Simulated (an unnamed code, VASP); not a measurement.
# One calculation of SiTe, two programs

INCAR

```
PREC = Accurate
ENCUT = 600
EDIFF = 1E-6
ISMEAR = -1
SIGMA = 0.05
LREAL = F
LASPH = T
NELM = 60
ALGO = Normal
ISIF = 3
LWAVE = F
LCHARG = F
GGA = PS
IVDW = 12
IBRION = 2
NSW = 60
EDIFFG = -0.01
```

The input KPOINTS:

```
Automatic mesh
0
Gamma
  8 8 6
```

File POSCAR:

```
SiTe
1.0
    3.7143358800      0.0000000000      0.0000000000
   -1.8571679400      3.2167092300      0.0000000000
    0.0000000000      0.0000000000      4.9763725600
Si Te
1 1
Direct
    0.0000000000      0.0000000000      0.5000000000
    0.0000000000      0.0000000000      0.0000000000
```

Contents of input.yaml:

```yaml
crystal:
  lattice:
    - [3.71433588, 0.0, 0.0]
    - [-1.85716794, 3.21670923, 0.0]
    - [0.0, 0.0, 4.97637256]
  atoms:
    - { symbol: Si, position: [0.0, 0.0, 0.5] }
    - { symbol: Te, position: [0.0, 0.0, 0.0] }
hamiltonian:
  xc: pbesol
  pseudopotentials: { kind: paw }
  dispersion: d3bj
kpoints:
  mp_grid: { grid: [8, 8, 6] }
scf:
  occupations: { method: fermi_dirac, width: 0.05 }
output:
  forces: true
  stress: true
  eigenvalues: true
  write_density: true
  write_potential: true
  elf: true
  volumetric_format: npy
relax:
  f_tol: 0.01
  max_steps: 40
  cell: { stress_tol: 0.05 }
```

Alike in both runs: task relaxation of cell and atoms; functional PBEsol; dispersion D3(BJ); k mesh 8 × 8 × 6; occupations fermi-dirac, width 0.05 eV; no spin polarisation.

|  | VASP | unnamed code |
| --- | --- | --- |
| version | VASP 6.6.1 | unnamed code |
| potentials or method | VASP PAW PBE potentials, release 64 (Si, Te) | unnamed-code PAW |
| plane-wave cutoff (eV) | 600 | 420 |
| valence electrons in the cell | 10 | 20 |

The unnamed code gave:

* gap on the k mesh at the Fermi level, each at its own relaxed structure (eV): none
* relaxed volume (Å³/atom): 22.30
* relaxed cell length with the largest relative difference (Å): 5.413

Q: Which values does VASP return?

A: gap on the k mesh at the Fermi level, each at its own relaxed structure (eV): none; relaxed volume (Å³/atom): 22.33; relaxed cell length with the largest relative difference (Å): 5.417.

VASP's potentials were made for PBE, not for PBEsol. A gap of «none» marks a metal or a gap that the smearing closes. VASP's potentials hold 10 valence electrons a cell and the unnamed code's 20, so a difference there can come from the potentials and not from the codes.

Neither program's run includes spin-orbit coupling. Noted on VASP's run: the volume moved by over 15 %. Noted on the unnamed code's run: the volume moved by over 15 %; the plane-wave basis is chosen anew once the cell has moved, so the energies of steps on either side of that aren't comparable.

How long it took:

- unnamed code: 36 s of wall time on 2 threads of an Intel Xeon at 2.5 GHz (Skylake/Cascade Lake), started by `dft run input.yaml --threads 2 --pin off --max-ram 5632MiB --backend cpu --events-out ev --progress --plain --runs-dir out`.

Each run was timed once on a shared host, so it is rough. The unnamed code's time covers its whole relaxation, of 10 steps. The unnamed code was a development build.
